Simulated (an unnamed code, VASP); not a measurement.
**Two plane-wave programs on WS2**

```
S W
1.0
     3.12385    0.00000    0.00000
    -1.56192    2.70533    0.00000
     0.00000    0.00000   25.06982
S W
2 1
Direct
  0.33333 0.66667 0.58531
  0.33333 0.66667 0.71194
  0.00000 0.00000 0.64943
```

Alike in both runs: task single point; functional PBEsol; dispersion D3(BJ); k mesh 12 × 12 × 1; occupations gaussian, width 0.04 eV; no spin polarisation.

|  | VASP | unnamed code |
| --- | --- | --- |
| version | VASP 6.6.1 | unnamed code |
| potentials or method | VASP PAW PBE potentials, release 64 (S, W_sv), cutoff 400 eV | scalar-relativistic, plane waves, PAW |
| valence electrons in the cell | 26 | 26 |

The unnamed code gave:

* gap on the k mesh at the Fermi level (eV): 1.93
* least direct gap on the mesh (eV): 2.08
* rms of the force components (eV/Å): 0.306

Question: Which values does VASP return?

Answer: gap on the k mesh at the Fermi level (eV): 1.93; least direct gap on the mesh (eV): 2.08; rms of the force components (eV/Å): 0.302.

VASP's potentials were made for PBE, not for PBEsol, and the unnamed code warns of the same on its side. The unnamed code's warnings: xc potential rough in thin density.

Spin-orbit coupling is off throughout.

How long it took:

- unnamed code: 4.9 s of wall time on 2 threads of an Intel Xeon Platinum 8375C (Ice Lake), started by `dft run input.yaml --threads 2 --pin off --max-ram 5120MiB --backend cpu --events-out ev --progress --plain --runs-dir out`.

Each run was timed once on a host shared with other jobs, which can slow it. A run may also have computed things that aren't shown. The unnamed code was a development build.
